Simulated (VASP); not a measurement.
A run of VASP 6.6.1:

Contents of INCAR:

```
SYSTEM = V
PREC = Accurate
ENCUT = 500
EDIFF = 1E-7
ISMEAR = 0
SIGMA = 0.1
LREAL = .FALSE.
LASPH = .TRUE.
NELM = 120
ALGO = Normal
ISIF = 3
LWAVE = .FALSE.
LCHARG = .FALSE.
GGA = PE
IBRION = 2
NSW = 100
EDIFFG = -0.002
GGA_COMPAT = .FALSE.
NELMIN = 4
```

KPOINTS

```
Automatic mesh
0
G
  20 20 20
  0 0 0
```

POSCAR

```
V
1.0
   -1.5143500000      1.5143500000      1.5143500000
    1.5143500000     -1.5143500000      1.5143500000
    1.5143500000      1.5143500000     -1.5143500000
V
1
Direct
    0.0000000000      0.0000000000      0.0000000000
```

Potentials or basis: VASP PAW PBE potentials, release 64 (V_sv).

Launch:

```bash
$ cat potpaw_PBE.64/V_sv/POTCAR > POTCAR
$ mpirun -np 1 vasp_std > vasp.out
```

Hardware: 1 thread of AMD EPYC (Zen 3), on a shared host.

Question: How long does it take, and how much memory?

Answer: Run time: 110 s on 1 thread of AMD EPYC (Zen 3) (shared host), peak memory 0.13 GiB. Counts: scf iterations 47, k points 256, ion steps 6.
